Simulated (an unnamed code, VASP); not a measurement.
**Two plane-wave programs on Al**

```
CELL_PARAMETERS angstrom
4.51880 0.00000 0.00000
-2.25940 3.91340 0.00000
0.00000 0.00000 2.79585
ATOMIC_POSITIONS crystal
Al 0.00000 0.00000 0.00000
Al 0.33333 0.66667 0.50000
Al 0.66667 0.33333 0.50000
```

Alike in both runs: functional LDA; k mesh 8 × 8 × 11; occupations fermi-dirac, width 0.1 eV; no spin polarisation.

The unnamed code relaxed the structure, and its values are those at the end. VASP's run is a single point on that final structure, the one shown.

```csv
,VASP,unnamed code
version,VASP 6.6.1,unnamed code
potentials or method,"VASP PAW LDA potentials, release 64 (Al), cutoff 520 eV","plane waves (420 eV) with PAW, scalar-relativistic"
valence electrons in the cell,9,9
```

|  | VASP | unnamed code | unnamed code less VASP |
| --- | --- | --- | --- |
| pressure (GPa) | 0.1 | 0.0 | -0.07 |

LDA's correlation is that of Perdew and Zunger in VASP and of Perdew and Wang (1992) in the unnamed code.
